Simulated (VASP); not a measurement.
A run of VASP 6.6.1 is set up as follows.

Contents of INCAR:

```
PREC     = Accurate       # precision mode
ENCUT    = 520            # plane-wave cutoff, eV
EDIFF    = 1E-6           # SCF threshold, eV
ISMEAR   = 0              # smearing method
SIGMA    = 0.1            # smearing width, eV
LREAL    = False          # projectors in reciprocal space
LASPH    = True           # aspherical terms in the spheres
NELM     = 150            # most SCF steps
ALGO     = Fast           # electronic algorithm
ISIF     = 2              # what is computed and relaxed
LWAVE    = False          # write WAVECAR
LCHARG   = False          # write CHGCAR
ISPIN    = 2              # spin polarisation
MAGMOM   = 0 0 0 0 1.68 0 # initial moments
LORBIT   = 11             # projections on sites
LMAXMIX  = 4              # l up to which the mixer works
GGA      = PE             # functional
NBANDS   = 34             # bands
```

KPOINTS

```
Automatic mesh
0
Gamma
  4 4 4
```

The input POSCAR:

```
Na4CoSi
1.0
    0.0000000000      4.0576977822      4.0576977822
    4.0576977822      0.0000000000      4.0576977822
    4.0576977822      4.0576977822      0.0000000000
Na Co Si
4 1 1
Direct
    0.3757690218      0.8726929345      0.3757690218
    0.3757690218      0.3757690218      0.8726929345
    0.3757690218      0.3757690218      0.3757690218
    0.8726929345      0.3757690218      0.3757690218
    0.0000000000      0.0000000000      0.0000000000
    0.7500000000      0.7500000000      0.7500000000
```

Potentials or basis: VASP PAW PBE potentials, release 64 (Na_pv, Co, Si).

Launch:

```sh
$ cat potpaw_PBE.64/Na_pv/POTCAR potpaw_PBE.64/Co/POTCAR potpaw_PBE.64/Si/POTCAR > POTCAR
$ mpirun -np 1 vasp_std > vasp.out
```

Task: What does it give for the site moments?

Result: Na +0.00; Co +2.01; Si +0.04 μB.

Task: What does it give for the largest force?

Result: 0.062 eV/Å.

Forces in eV/Å, atoms in the order of the input:
```
Na   0.036 -0.036  0.036
Na   0.036  0.036 -0.036
Na  -0.036 -0.036 -0.036
Na  -0.036  0.036  0.036
Co   0.000  0.000  0.000
Si   0.000  0.000  0.000
```

The PBE single point behind this (6 atoms in its input) needed 1.8 min (wall time) on one MPI rank of AMD EPYC 9R45 (Zen 5). The host was shared with other jobs.
